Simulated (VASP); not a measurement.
## WSeS: single point with PBEsol+D3(BJ)

System: WSeS, a slab with vacuum.

```xyz
3
Lattice="3.1490 0.0000 0.0000 -1.5745 2.7271 0.0000 0.0000 0.0000 24.5200" Properties=species:S:1:pos:R:3 pbc="T T T"
S     0.0000    1.8181   13.5433
W     0.0000    0.0000   15.0909
Se    0.0000    1.8181   16.8162
```

```yaml
Program: VASP 6.6.1
Task: single point
Functional: PBEsol
Dispersion: D3(BJ)
Potentials_or_basis: VASP PAW PBE potentials, release 64 (S, W_sv, Se)
Cutoff: 400 eV
k_mesh: 12 × 12 × 1
Occupations: gaussian, width 0.04 eV
Spin: no spin polarisation
```

```json
{
 "Largest force": "0.115 eV/Å",
 "Band gap on the k mesh": "1.75 eV (least direct gap 2.09 eV)",
 "Dispersion energy per atom": "-0.278 eV"
}
```

Forces on the atoms (eV/Å):
```
S    0.000  0.000 -0.115
W    0.000  0.000  0.033
Se   0.000  0.000  0.081
```

Levels at points of the mesh, in eV from the valence-band top:
```
           k point  band 11  band 12  band 13  band 14  band 15  band 16
(0.00, 0.00, 0.00)    -1.06    -1.06    -0.35     3.19     3.19     3.48
(0.50, 0.00, 0.00)    -2.33    -0.99    -0.77     3.07     3.15     4.02
```

Run time: 110 s on 1 thread of AMD EPYC 7R43 64-Core Processor (Zen 3), on a shared host, peak memory 0.29 GiB.

Caveat: the PAW data sets were made with another functional, which shifts forces and pressure a little; spin-orbit coupling is left out, which moves the levels of the heavy elements.
